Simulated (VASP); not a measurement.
# Li2O (I4/mmm) in VASP: a series of runs

Li2O is run at these levels: PBE; tasks: single point.

Program: VASP 6.6.1. These are calculated values, not measurements. Logs are shortened: lines on timing, memory, paths and dates and some standing lists are left out, and cuts for length are marked.

### 1 The cell of the first run

The structure is tetragonal, space group I4/mmm (No. 139). Conventional cell: a = 3.168 Å, b = 3.168 Å, c = 4.619 Å, α = 90.00°, β = 90.00°, γ = 90.00°. Within 2.6 Å of Li (site symmetry -4m2) lie 4 O at 1.96 Å and 6 Li at 2.24 to 2.31 Å. Within 2.6 Å of O (site symmetry 4/mmm) lie 8 Li at 1.96 Å.

### 2 Single point, PBE (strain -0.030 along x and y, +0.000 along z)

File INCAR:

```
ALGO = Normal
EDIFF = 1E-6
ENCUT = 750
GGA = PE
GGA_COMPAT = False
ISIF = 2
ISMEAR = 0
LASPH = True
LCHARG = False
LREAL = False
LWAVE = False
NBANDS = 13
NELM = 120
PREC = Accurate
SIGMA = 0.05
```

File KPOINTS:

```
k-points
0
Gamma
  8 8 8
```

File POSCAR:

```
Li2O
1.0
    0.0000000000      2.2402150000      2.3095000000
    2.2402150000      0.0000000000      2.3095000000
    2.2402150000      2.2402150000      0.0000000000
Li O
2 1
Direct
    0.2500000000      0.2500000000      0.2500000000
    0.7500000000      0.7500000000      0.7500000000
    0.0000000000      0.0000000000      0.0000000000
```

Potentials or basis: VASP PAW PBE potentials, release 64 (Li_sv, O).

Launch:

```console
$ cat potpaw_PBE.64/Li_sv/POTCAR potpaw_PBE.64/O/POTCAR > POTCAR
$ mpirun -np 1 vasp_std > vasp.out
```

OUTCAR:

```text
EDIFF = 1E-6
   ENCUT = 750
   GGA = PE
   ISIF = 2
   ISMEAR = 0
   LASPH = True
   LREAL = False
   NELM = 120
   PREC = Accurate

 ion  position               nearest neighbor table
   1  0.250  0.250  0.250-   3 1.96   3 1.96   3 1.96   3 1.96   2 2.24   2 2.24   2 2.24   2 2.24
                             2 2.31   2 2.31
   2  0.750  0.750  0.750-   3 1.96   3 1.96   3 1.96   3 1.96   1 2.24   1 2.24   1 2.24   1 2.24
                             1 2.31   1 2.31
   3  0.000  0.000  0.000-   2 1.96   2 1.96   2 1.96   1 1.96   2 1.96   1 1.96   1 1.96   1 1.96

  LATTYP: Found a body centered tetragonal cell.
 ALAT       =     3.1681424356
 C/A-ratio  =     1.4579521262

  Lattice vectors:

 A1 = (  -2.2402150000,   0.0000000000,   2.3095000000)
 A2 = (   2.2402150000,   0.0000000000,   2.3095000000)
 A3 = (   0.0000000000,   2.2402150000,  -2.3095000000)

Analysis of symmetry for initial positions (statically):
=====================================================================
 Subroutine PRICEL returns:
 Original cell was already a primitive cell.

 Routine SETGRP: Setting up the symmetry group for a
 body centered tetragonal supercell.

 Subroutine GETGRP returns: Found 16 space group operations
 (whereof 16 operations were pure point group operations)
 out of a pool of 16 trial point group operations.

The static configuration has the point symmetry D_4h.

Analysis of symmetry for dynamics (positions and initial velocities):
=====================================================================
 Subroutine PRICEL returns:
 Original cell was already a primitive cell.

 Routine SETGRP: Setting up the symmetry group for a
 body centered tetragonal supercell.

 Subroutine GETGRP returns: Found 16 space group operations
 (whereof 16 operations were pure point group operations)
 out of a pool of 16 trial point group operations.

The dynamic configuration has the point symmetry D_4h.

 Subroutine INISYM returns: Found 16 space group operations
 (whereof 16 operations are pure point group operations),
 and found     1 'primitive' translations

----------------------------------------------------------------------------------------

                                     Primitive cell

  volume of cell :      23.1807

  direct lattice vectors                    reciprocal lattice vectors
     0.000000000  2.240215000  2.309500000    -0.223192863  0.223192863  0.216497077
     2.240215000  0.000000000  2.309500000     0.223192863 -0.223192863  0.216497077
     2.240215000  2.240215000  0.000000000     0.223192863  0.223192863 -0.216497077

  length of vectors
     3.217507342  3.217507342  3.168142436     0.382754612  0.382754612  0.382754612

  position of ions in fractional coordinates (direct lattice)
     0.250000000  0.250000000  0.250000000
     0.750000000  0.750000000  0.750000000
     0.000000000  0.000000000  0.000000000

  ion indices of the primitive-cell ions
   primitive index   ion index
                 1           1
                 2           2
                 3           3

----------------------------------------------------------------------------------------

 KPOINTS: k-points

Automatic generation of k-mesh.
 Grid dimensions read from file:
 generate k-points for:    8    8    8

 Generating k-lattice:

  Cartesian coordinates                     Fractional coordinates (reciprocal lattice)
    -0.027899108  0.027899108  0.027062135     0.125000000  0.000000000  0.000000000
     0.027899108 -0.027899108  0.027062135     0.000000000  0.125000000  0.000000000
     0.027899108  0.027899108 -0.027062135    -0.000000000 -0.000000000  0.125000000

  Length of vectors
     0.047844326  0.047844326  0.047844326

  Shift w.r.t. Gamma in fractional coordinates (k-lattice)
     0.000000000  0.000000000  0.000000000

 Subroutine IBZKPT returns following result:
 ===========================================

 Found     59 irreducible k-points:

 Following reciprocal coordinates:
            Coordinates               Weight
  0.000000  0.000000  0.000000      1.000000
  0.125000  0.000000  0.000000      8.000000
  0.250000  0.000000  0.000000      8.000000
  0.375000  0.000000  0.000000      8.000000
  0.500000  0.000000  0.000000      4.000000
  0.125000  0.125000  0.000000      2.000000
[... 16 lines left out ...]
  0.250000  0.000000  0.125000     16.000000
  0.375000  0.000000  0.125000     16.000000
 [... further k-points ...]
   k-points           NKPTS =     59   k-points in BZ     NKDIM =     59   number of bands    NBANDS=     13
   number of dos      NEDOS =    301   number of ions     NIONS =      3
   total plane-waves  NPLWV =  25200
   dimension x,y,z NGX =    30 NGY =   30 NGZ =   28
   dimension x,y,z NGXF=    60 NGYF=   60 NGZF=   56
   ions per type =               2   1
   NGX,Y,Z   is equivalent  to a cutoff of  15.50, 15.50, 14.69 a.u.
   NGXF,Y,Z  is equivalent  to a cutoff of  31.00, 31.00, 29.39 a.u.
 SYSTEM =  unknown system
   PREC   = accura    normal or accurate (medium, high low for compatibility)
   ISTART =      0    job   : 0-new  1-cont  2-samecut
   ICHARG =      2    charge: 1-file 2-atom 10-const
   ISPIN  =      1    spin polarized calculation?
   LNONCOLLINEAR =      F non collinear calculations
   LSORBIT =      F    spin-orbit coupling
   LASPH  =      T    aspherical Exc in radial PAW
   ENCUT  =  750.0 eV  55.12 Ry    7.42 a.u.   7.18  7.18  7.07*2*pi/ulx,y,z
   NELM   =    120;   NELMIN=  2; NELMDL= -5     # of ELM steps
   EDIFF  = 0.1E-05   stopping-criterion for ELM
   LREAL  =      F    real-space projection
   EDIFFG = 0.1E-04   stopping-criterion for IOM
   NSW    =      0    number of steps for IOM
   IBRION =     -1    ionic relax: 0-MD 1-quasi-New 2-CG
   NFREE  =      0    steps in history (QN), initial steepest desc. (CG)
   ISIF   =      2    stress and relaxation
   ISYM   =      2    0-nonsym 1-usesym 2-fastsym
   POTIM  = 0.5000    time-step for ionic-motion
   TEBEG  =    0.0;   TEEND  =   0.0 temperature during run
   PSTRESS=    0.0 pullay stress
   NELECT =      12.0000    total number of electrons
   NUPDOWN=      -1.0000    fix difference up-down
   EMIN   =  10.00;   EMAX   =-10.00  energy-range for DOS
   EFERMI =   0.00;   METHOD = LEGACY
   ISMEAR =     0;   SIGMA  =   0.05  broadening in eV -4-tet -1-fermi 0-gaus
   EFERMI_NEDOS =   21; number of points for ismear=-14 and -15
   IALGO  =     38    algorithm
   IMIX   =      4    mixing-type and parameters
     AMIX     =   0.40;   BMIX     =  1.00
     AMIX_MAG =   1.60;   BMIX_MAG =  1.00
  volume/ion in A,a.u.               =       7.73        52.14
  Fermi-wavevector in a.u.,A,eV,Ry     =   1.314497  2.484038 23.509524  1.727901
  Thomas-Fermi vector in A             =   2.444745
   LORBIT       =      0    0 simple, 1 ext, 2 COOP (PROOUT), +10 PAW based schemes
   GGA     = PE    functional components
   LHFCALC =     F    Hartree Fock is set to
   AEXX    =    0.0000 exact exchange contribution
   IVDW    =     0    specifies the selected vdW correction
   LEPSILON=     F    determine dielectric tensor
   LRPA    =     F    only Hartree local field effects (RPA)
 non-spin polarized calculation
 Gauss-broadening in eV      SIGMA  =   0.05
  energy-cutoff  :      750.00
  volume of cell :       23.18
 maximum number of plane-waves:      1095
 NGX is ok and might be reduce to    30
   NGX = 15   NGY = 15   NGZ = 15

 number of electron      12.0000004 magnetization

 Free energy of the ion-electron system (eV)
  ---------------------------------------------------
  ext. energy  EPLUGINS =         0.00000000
  ---------------------------------------------------
  free energy    TOTEN  =       -14.31855201 eV

  energy without entropy =      -14.31855201  energy(sigma->0) =      -14.31855201

 E-fermi :   2.0778     XC(G=0): -10.0134

 val. band max:        1.7049905901   @ k =   0.0000   0.0000   0.0000
 cond. band min:       6.7319617880   @ k =   0.5000   0.0000   0.5000
 fundamental gap:      5.0269711979
 Fermi energy:         2.0777760783

 k-point     1 :       0.0000    0.0000    0.0000
  band No.  band energies     occupation
      1     -41.2137      2.00000
      2     -40.8116      2.00000
      3     -13.8796      2.00000
      4       1.6024      2.00000
      5       1.7050      2.00000
      6       1.7050      2.00000
      7       7.4030      0.00000
      8      13.8722      0.00000
      9      13.8722      0.00000
     10      14.1602      0.00000
     11      20.6271      0.00000
     12      21.6899      0.00000
     13      21.6899      0.00000

 k-point     2 :       0.1250    0.0000    0.0000
  band No.  band energies     occupation
      1     -41.1958      2.00000
      2     -40.8245      2.00000
      3     -13.8487      2.00000
      4       1.1349      2.00000
      5       1.5531      2.00000
      6       1.6354      2.00000
      7       7.8137      0.00000
      8      13.9361      0.00000
      9      14.1285      0.00000
     10      14.3477      0.00000
     11      19.5332      0.00000
     12      20.2135      0.00000
     13      21.9614      0.00000

 k-point     3 :       0.2500    0.0000    0.0000
  band No.  band energies     occupation
      1     -41.1460      2.00000
      2     -40.8624      2.00000
      3     -13.7696      2.00000
      4       0.0408      2.00000
      5       1.3556      2.00000
      6       1.4778      2.00000
      7       8.8105      0.00000
      8      13.7883      0.00000
      9      14.4890      0.00000
     10      14.5173      0.00000
     11      18.8910      0.00000
     12      19.1750      0.00000
     13      23.3342      0.00000
[... 305 lines left out ...]
 k-point    23 :       0.2500    0.0000    0.1250
  band No.  band energies     occupation
      1     -41.1506      2.00000
      2     -40.8581      2.00000
      3     -13.7722      2.00000
      4       0.4028      2.00000
      5       1.1487      2.00000
      6       1.3716      2.00000
      7       8.4528      0.00000
      8      13.9844      0.00000
      9      14.4990      0.00000
     10      15.0228      0.00000
     11      17.2560      0.00000
     12      21.5538      0.00000
     13      23.5610      0.00000

 k-point    24 :       0.3750    0.0000    0.1250
  band No.  band energies     occupation
      1     -41.0889      2.00000
      2     -40.9076      2.00000
      3     -13.6888      2.00000
      4      -0.5684      2.00000
      5       0.9764      2.00000
      6       1.2316      2.00000
      7       9.3752      0.00000
      8      13.4539      0.00000
      9      14.3851      0.00000
     10      15.2717      0.00000
     11      17.8829      0.00000
     12      21.2391      0.00000
     13      24.6064      0.00000

 [... further k-points ...]
[... 5 lines left out ...]
  --------------------------------------------------------------------------------------
  -------------------------------------------------------------------------------------
  Total        1.1120069      1.1120069      0.2325560      0.0000000     -0.0000000      0.0000000
  in kB       76.8582882     76.8582882     16.0735141      0.0000000     -0.0000000      0.0000000
  external PRESSURE =      56.5966968 kB  Pullay stress =       0.0000000 kB

 VOLUME and BASIS-vectors are now :
 -----------------------------------------------------------------------------
  energy-cutoff  :      750.00
  volume of cell :       23.18
      direct lattice vectors                 reciprocal lattice vectors
     0.000000000  2.240215000  2.309500000    -0.223192863  0.223192863  0.216497077
     2.240215000  0.000000000  2.309500000     0.223192863 -0.223192863  0.216497077
     2.240215000  2.240215000  0.000000000     0.223192863  0.223192863 -0.216497077

 POSITION                                       TOTAL-FORCE (eV/Angst)
 -----------------------------------------------------------------------------------
      1.12011      1.12011      1.15475         0.000000      0.000000      0.000000
      3.36032      3.36032      3.46425        -0.000000     -0.000000     -0.000000
      0.00000      0.00000      0.00000         0.000000      0.000000      0.000000
 -----------------------------------------------------------------------------------
    total drift:                                0.000000     -0.000000      0.000000

  FREE ENERGIE OF THE ION-ELECTRON SYSTEM (eV)
  ---------------------------------------------------
  free  energy   TOTEN  =       -14.3185520119 eV

  energy  without entropy=      -14.3185520119  energy(sigma->0) =      -14.31855201
```

Wall time 24 s (1 thread of Intel Xeon Platinum 8375C at 2.90GHz (Ice Lake), shared host); peak memory 0.17 GiB.

What came out:

```
Free energy            : -14.3186 eV
Pressure               : 5.7 GPa
Band gap on the k mesh : 5.03 eV, indirect (least direct gap 5.70 eV)
```

Levels at points of the mesh, in eV from the valence-band top:
```csv
k point,band 4,band 5,band 6,band 7,band 8,band 9
"(0.00, 0.00, 0.00)",-0.10,0.00,0.00,5.70,12.17,12.17
"(0.50, 0.00, 0.00)",-2.96,-0.60,-0.43,9.59,10.37,12.19
"(0.50, 0.50, 0.00)",-1.74,-1.41,-1.41,5.14,14.17,14.17
"(0.50, 0.00, 0.50)",-1.66,-1.58,-1.57,5.03,13.70,14.39
```

Caveat: the cell differs from its parent crystal (strain -0.030 along x and y, +0.000 along z). A k mesh can miss the band edges.

### 3 Single point, PBE (strain -0.030 along x and y, -0.015 along z)

File INCAR:

```
SYSTEM = Li2O
PREC = Accurate
ENCUT = 750
EDIFF = 1E-6
ISMEAR = 0
SIGMA = 0.05
LREAL = .FALSE.
LASPH = .TRUE.
NELM = 120
ALGO = Normal
ISIF = 2
LWAVE = .FALSE.
LCHARG = .FALSE.
GGA = PE
NBANDS = 13
GGA_COMPAT = .FALSE.
```

File KPOINTS:

```
Automatic mesh
0
G
  8 8 8
  0 0 0
```

File POSCAR:

```
Li2O
1.0
    0.0000000000      2.2402150000      2.2748575000
    2.2402150000      0.0000000000      2.2748575000
    2.2402150000      2.2402150000      0.0000000000
Li O
2 1
Direct
    0.2500000000      0.2500000000      0.2500000000
    0.7500000000      0.7500000000      0.7500000000
    0.0000000000      0.0000000000      0.0000000000
```

Potentials or basis: VASP PAW PBE potentials, release 64 (Li_sv, O).

Launch:

```console
$ cat potpaw_PBE.64/Li_sv/POTCAR potpaw_PBE.64/O/POTCAR > POTCAR
$ mpirun -np 1 vasp_std > vasp.out
```

Wall time 21 s (1 thread of Intel Xeon Platinum 8375C at 2.90GHz (Ice Lake), shared host); peak memory 0.17 GiB.

The run converged. Its results:

- Free energy: -14.3101 eV
- Pressure: 7.3 GPa
- Band gap on the k mesh: 5.09 eV, indirect (least direct gap 5.83 eV)

Stress tensor (GPa, compression positive):
```
8.30 0.00 0.00
0.00 8.30 0.00
0.00 0.00 5.23
```

Levels at points of the mesh, in eV from the valence-band top:
| k point | band 3 | band 4 | band 5 | band 6 | band 7 | band 8 | band 9 | band 10 |
| --- | --- | --- | --- | --- | --- | --- | --- | --- |
| (0.00, 0.00, 0.00) | -15.59 | -0.05 | 0.00 | 0.00 | 5.83 | 12.32 | 12.32 | 12.46 |
| (0.50, 0.00, 0.00) | -15.36 | -2.98 | -0.55 | -0.46 | 9.71 | 10.57 | 12.38 | 12.59 |
| (0.50, 0.50, 0.00) | -15.34 | -1.71 | -1.47 | -1.47 | 5.15 | 14.30 | 14.30 | 15.54 |
| (0.50, 0.00, 0.50) | -15.31 | -1.66 | -1.56 | -1.56 | 5.09 | 14.06 | 14.41 | 15.82 |

Caveat: the cell differs from its parent crystal (strain -0.030 along x and y, -0.015 along z).

### 4 Single point, PBE (strain -0.015 along x and y, -0.030 along z)

File INCAR:

```
PREC     = Accurate       # precision mode
ENCUT    = 750            # plane-wave cutoff, eV
EDIFF    = 1E-6           # SCF threshold, eV
ISMEAR   = 0              # smearing method
SIGMA    = 0.05           # smearing width, eV
LREAL    = False          # projectors in reciprocal space
LASPH    = True           # aspherical terms in the spheres
NELM     = 120            # most SCF steps
ALGO     = Normal         # electronic algorithm
ISIF     = 2              # what is computed and relaxed
LWAVE    = False          # write WAVECAR
LCHARG   = True           # write CHGCAR
GGA      = PE             # functional
LELF     = True           # ELF
LVHAR    = True         
NBANDS   = 13             # bands
GGA_COMPAT= False
```

File KPOINTS:

```
Automatic mesh
0
Gamma
  8 8 8
```

File POSCAR:

```
Li2O
1.0
    0.0000000000      2.2748575000      2.2402150000
    2.2748575000      0.0000000000      2.2402150000
    2.2748575000      2.2748575000      0.0000000000
Li O
2 1
Direct
    0.2500000000      0.2500000000      0.2500000000
    0.7500000000      0.7500000000      0.7500000000
    0.0000000000      0.0000000000      0.0000000000
```

Launch:

```console
$ cat potpaw_PBE.64/Li_sv/POTCAR potpaw_PBE.64/O/POTCAR > POTCAR
$ mpirun -np 1 vasp_std > vasp.out
```

It took 23 s on 1 thread of Intel Xeon Platinum 8375C at 2.90GHz (Ice Lake), shared host; peak memory 0.17 GiB.

Results (log left out):

```
Free energy            : -14.3254 eV
Pressure               : 5.6 GPa
Band gap on the k mesh : 5.03 eV, indirect (least direct gap 5.70 eV)
```

Stress tensor (GPa, compression positive):
```
4.65 0.00 0.00
0.00 4.65 0.00
0.00 0.00 7.61
```

Levels at points of the mesh, in eV from the valence-band top:
```
           k point  band 2  band 3  band 4  band 5  band 6  band 7  band 8  band 9  band 10  band 11
(0.00, 0.00, 0.00)  -42.51  -15.58   -0.05   -0.05    0.00    5.70   12.17   12.31    12.31    19.44
(0.50, 0.00, 0.00)  -42.69  -15.35   -2.95   -0.55   -0.47    9.59   10.40   12.27    12.49    18.50
(0.50, 0.50, 0.00)  -42.63  -15.29   -1.65   -1.57   -1.57    5.03   14.05   14.05    15.69    16.36
(0.50, 0.00, 0.50)  -42.61  -15.31   -1.70   -1.49   -1.49    5.08   13.94   14.29    15.41    16.45
```

Caveat: the cell differs from its parent crystal (strain -0.015 along x and y, -0.030 along z). A k mesh can miss the band edges.

### 5 Single point, PBE (strain -0.030 along x and y, +0.030 along z)

File INCAR:

```
SYSTEM = Li2O
PREC = Accurate
ENCUT = 750
EDIFF = 1E-6
ISMEAR = 0
SIGMA = 0.05
LREAL = .FALSE.
LASPH = .TRUE.
NELM = 120
ALGO = Normal
ISIF = 2
LWAVE = .FALSE.
LCHARG = .FALSE.
GGA = PE
NBANDS = 13
GGA_COMPAT = .FALSE.
```

File KPOINTS:

```
regular mesh
0
G
  8 8 8
  0 0 0
```

File POSCAR:

```
Li2O
1.0
    0.0000000000      2.2402150000      2.3787850000
    2.2402150000      0.0000000000      2.3787850000
    2.2402150000      2.2402150000      0.0000000000
Li O
2 1
Direct
    0.2500000000      0.2500000000      0.2500000000
    0.7500000000      0.7500000000      0.7500000000
    0.0000000000      0.0000000000      0.0000000000
```

Launch:

```console
$ cat potpaw_PBE.64/Li_sv/POTCAR potpaw_PBE.64/O/POTCAR > POTCAR
$ mpirun -np 1 vasp_std > vasp.out
```

It took 22 s on 1 thread of Intel Xeon Platinum 8375C at 2.90GHz (Ice Lake), shared host; peak memory 0.17 GiB.

It converged, with:

* Free energy: -14.3125 eV
* Pressure: 2.7 GPa
* Band gap on the k mesh: 4.90 eV, indirect (least direct gap 5.43 eV)

Stress tensor (GPa, compression positive):
```
 6.73  0.00  0.00
 0.00  6.73  0.00
 0.00  0.00 -5.22
```

Levels at points of the mesh, in eV from the valence-band top:
```
           k point  band 4  band 5  band 6  band 7  band 8  band 9
(0.00, 0.00, 0.00)   -0.21    0.00    0.00    5.43   11.88   11.88
(0.50, 0.00, 0.00)   -2.92   -0.70   -0.37    9.36    9.93   11.89
(0.50, 0.50, 0.00)   -1.81   -1.28   -1.28    5.12   13.91   13.91
(0.50, 0.00, 0.50)   -1.64   -1.62   -1.59    4.90   13.01   14.34
```

Caveat: the cell differs from its parent crystal (strain -0.030 along x and y, +0.030 along z).

### 6 The runs side by side

| cell | gap on the mesh (eV) | pressure (GPa) |
| --- | --- | --- |
| a = 3.218, b = 3.218, c = 3.168 Å, angles 60.5, 60.5, 59.0°, 3 atoms | 5.03 | 5.7 |
| a = 3.193, b = 3.193, c = 3.168 Å, angles 60.3, 60.3, 59.5°, 3 atoms | 5.09 | 7.3 |
| a = 3.193, b = 3.193, c = 3.217 Å, angles 59.7, 59.7, 60.5°, 3 atoms | 5.03 | 5.6 |
| a = 3.268, b = 3.268, c = 3.168 Å, angles 61.0, 61.0, 58.0°, 3 atoms | 4.90 | 2.7 |

Alike in all rows: task single point; level PBE; potentials or basis VASP PAW PBE potentials, release 64 (Li_sv, O); no spin polarisation; k mesh 8 × 8 × 8; cutoff (eV) 750; smearing gaussian 0.05 eV.

Total energies depend on the potentials used, so only differences within one code and one set of settings carry meaning.
